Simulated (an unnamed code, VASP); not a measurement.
**ScCdC4N4: VASP beside the unnamed code**

```
CELL_PARAMETERS angstrom
6.10779 0.00000 0.00000
0.00000 6.10779 0.00000
0.00000 0.00000 6.10779
ATOMIC_POSITIONS crystal
Sc 0.00000 0.00000 0.00000
Cd 0.50000 0.50000 0.50000
C 0.19113 0.19113 0.19113
C 0.19113 0.80887 0.80887
C 0.80887 0.19113 0.80887
C 0.80887 0.80887 0.19113
N 0.30173 0.30173 0.30173
N 0.30173 0.69827 0.69827
N 0.69827 0.30173 0.69827
N 0.69827 0.69827 0.30173
```

Alike in both runs: task relaxation of cell and atoms; functional PBE; k mesh 4 × 4 × 4; occupations gaussian, width 0.1 eV; no spin polarisation.

```csv
,VASP,unnamed code
version,VASP 6.6.1,unnamed code
potentials or method,"VASP PAW PBE potentials, release 64 (Sc_sv, Cd, C, N)","scalar-relativistic, plane waves, PAW"
plane-wave cutoff (eV),600,420
valence electrons in the cell,59,67
```

The unnamed code gave:

```
gap on the k mesh at the Fermi level, each at its own relaxed structure (eV)  : none
relaxed volume (Å³/atom)                                                      : 27.34
relaxed length of the cell vector where the two differ most in proportion (Å) : 6.491
```

**Question.** What did VASP give for the same quantities?

**Answer.** gap on the k mesh at the Fermi level, each at its own relaxed structure (eV): none; relaxed volume (Å³/atom): 27.55; relaxed length of the cell vector where the two differ most in proportion (Å): 6.507.

A gap of «none» marks a metal or a gap that the smearing closes. VASP's potentials hold 59 valence electrons a cell and the unnamed code's 67, so a difference there can come from the potentials and not from the codes.

Noted on VASP's run: the standard files for N, O and F lose accuracy on very short bonds; the volume moved by over 15 %.

Cost of the runs:

|  | VASP | unnamed code |
| --- | --- | --- |
| wall time | not given | 37 s |
| run on | 1 core | 1 thread |
| processor | Intel Xeon Platinum 8375C (Ice Lake) | Intel Xeon 6975P-C (Granite Rapids) |
| launch command | `mpirun -np 1 vasp_std > vasp.out` | `dft run input.yaml --threads 1 --pin off --max-ram 2560MiB --backend cpu --events-out ev --progress --plain --runs-dir out` |

Each time is that of a single run on a host shared with other jobs, which can slow it. The unnamed code's time covers its whole relaxation, of 7 steps. The unnamed code was a development build. These times show the scale of the cost.
